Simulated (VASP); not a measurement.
A run of VASP 6.6.1:

Contents of INCAR:

```
PREC = Accurate
ENCUT = 520
EDIFF = 1E-6
ISMEAR = 0
SIGMA = 0.01
LREAL = Auto
LASPH = T
NELM = 150
ALGO = Normal
ISIF = 2
LWAVE = F
LCHARG = F
ISPIN = 2
MAGMOM = 0 0 0 0 0 0 0 0 0 0 0 0 0 0 0 0 0.01 0.01 0.18 0.26 0 0.01 0 0.25 0 0.01 0 0.01 0 0 0
LORBIT = 11
NUPDOWN = 1.0
GGA = PE
IBRION = 2
NSW = 100
EDIFFG = -0.03
NELECT = 127.0
```

KPOINTS

```
Automatic mesh
0
Gamma
  1 1 1
  0.25 0.25 0.25
```

Contents of POSCAR:

```
Al15N15O
1.0
    6.2595139100      0.0000000600      0.0000000000
   -3.1297570100      5.4208980300      0.0000000000
    0.0000000000      0.0000000000     10.0348065900
Al O N
15 1 15
Direct
    0.3333333300      0.1666666700      0.2496176900
    0.3333333300      0.1666666700      0.7496176900
    0.1666666700      0.3333333300      0.9996176900
    0.3333333300      0.6666666700      0.2496176900
    0.1666666700      0.8333333300      0.4996176900
    0.3333333300      0.6666666700      0.7496176900
    0.1666666700      0.8333333300      0.9996176900
    0.8333333300      0.1666666700      0.2496176900
    0.6666666700      0.3333333300      0.4996176900
    0.8333333300      0.1666666700      0.7496176900
    0.6666666700      0.3333333300      0.9996176900
    0.8333333300      0.6666666700      0.2496176900
    0.6666666700      0.8333333300      0.4996176900
    0.8333333300      0.6666666700      0.7496176900
    0.6666666700      0.8333333300      0.9996176900
    0.3333333300      0.1666666700      0.4403823100
    0.1666666700      0.3333333300      0.1903823100
    0.3333333300      0.1666666700      0.9403823100
    0.1666666700      0.3333333300      0.6903823100
    0.3333333300      0.6666666700      0.4403823100
    0.1666666700      0.8333333300      0.1903823100
    0.3333333300      0.6666666700      0.9403823100
    0.1666666700      0.8333333300      0.6903823100
    0.8333333300      0.1666666700      0.4403823100
    0.6666666700      0.3333333300      0.1903823100
    0.8333333300      0.1666666700      0.9403823100
    0.6666666700      0.3333333300      0.6903823100
    0.8333333300      0.6666666700      0.4403823100
    0.6666666700      0.8333333300      0.1903823100
    0.8333333300      0.6666666700      0.9403823100
    0.6666666700      0.8333333300      0.6903823100
```

Potentials or basis: VASP PAW PBE potentials, release 64 (Al, O, N).

Command:

```console
$ cat potpaw_PBE.64/Al/POTCAR potpaw_PBE.64/O/POTCAR potpaw_PBE.64/N/POTCAR > POTCAR
$ mpirun -np 1 vasp_std > vasp.out
```

Hardware: 1 thread of Intel(R) Xeon(R) Platinum 8259CL CPU @ 2.50GHz (Skylake/Cascade Lake) (shared host).

Question: Estimate the wall time of this run.

Answer: Run time: 88 min on 1 thread of Intel(R) Xeon(R) Platinum 8259CL CPU @ 2.50GHz (Skylake/Cascade Lake), with other jobs on the host, peak memory 0.71 GiB. Counts: scf iterations 123, k points 6, ion steps 14.
